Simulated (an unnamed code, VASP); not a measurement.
One calculation of SnSe, two programs

POSCAR

```
SnSe
1.0
    0.0000000000      3.0299343558      3.0299343558
    3.0299343558      0.0000000000      3.0299343558
    3.0299343558      3.0299343558      0.0000000000
Sn Se
1 1
Direct
    0.0000000000      0.0000000000      0.0000000000
    0.5000000000      0.5000000000      0.5000000000
```

The input INCAR.step1:

```
PREC = Accurate
ENCUT = 520
EDIFF = 1E-5
ISMEAR = -1
SIGMA = 0.05
LREAL = False
LASPH = True
NELM = 60
ALGO = Normal
ISIF = 2
LWAVE = True
NBANDS = 17
GGA = PE
```

INCAR.step2

```
PREC = Accurate
ENCUT = 520
EDIFF = 1E-7
ISMEAR = -1
SIGMA = 0.05
LREAL = False
LASPH = True
NELM = 60
ALGO = Normal
ISIF = 2
LWAVE = False
LCHARG = True
GGA = PE
LHFCALC = True
AEXX = 0.25
PRECFOCK = Normal
LELF = True
LVHAR = True
NBANDS = 17
ISTART = 1
```

File KPOINTS:

```
regular mesh
0
Gamma
  6 6 6
```

File input:

```
crystal:
  lattice:
    - [0.0, 3.0299343558, 3.0299343558]
    - [3.0299343558, 0.0, 3.0299343558]
    - [3.0299343558, 3.0299343558, 0.0]
  atoms:
    - { symbol: Sn, position: [0.0, 0.0, 0.0] }
    - { symbol: Se, position: [0.5, 0.5, 0.5] }
hamiltonian:
  xc: pbe0
  pseudopotentials: { kind: paw }
kpoints:
  mp_grid: { grid: [6, 6, 6] }
scf:
  occupations: { method: fermi_dirac, width: 0.05 }
output:
  forces: true
  stress: true
  eigenvalues: true
```

Alike in both runs: task single point; functional PBE0; k mesh 6 × 6 × 6; occupations fermi-dirac, width 0.05 eV; no spin polarisation.

|  | VASP | unnamed code |
| --- | --- | --- |
| version | VASP 6.6.1 | unnamed code |
| potentials or method | VASP PAW PBE potentials, release 64 (Sn_d, Se) | unnamed-code PAW |
| plane-wave cutoff (eV) | 520 | 420 |
| valence electrons in the cell | 20 | 30 |

The unnamed code gave:

| Property | Result |
| --- | --- |
| gap on the k mesh at the Fermi level (eV) | 0.51 |
| least direct gap on the mesh (eV) | 0.51 |
| pressure (GPa) | -1.5 |

Estimate VASP's values.

gap on the k mesh at the Fermi level (eV): 0.61; least direct gap on the mesh (eV): 0.61; pressure (GPa): -1.6.

With one functional, cell and mesh, what is left measures potentials, basis and numerics. VASP's potentials hold 20 valence electrons a cell and the unnamed code's 30, so a difference there can come from the potentials and not from the codes.

Time and hardware:

|  | VASP | unnamed code |
| --- | --- | --- |
| wall time | not given | 18 s |
| run on | 1 core | 2 threads |
| processor | Intel Xeon Platinum 8259CL (Skylake/Cascade Lake) | AMD EPYC 7R13 (Zen 3) |
| GPUs | none | 1 NVIDIA H100 GPU |
| launch command | `mpirun -np 1 vasp_std > vasp.out` | not recorded |

Each time is that of a single run on a shared host, so it is rough. A run may also have computed things that aren't shown. The unnamed code was a development build.
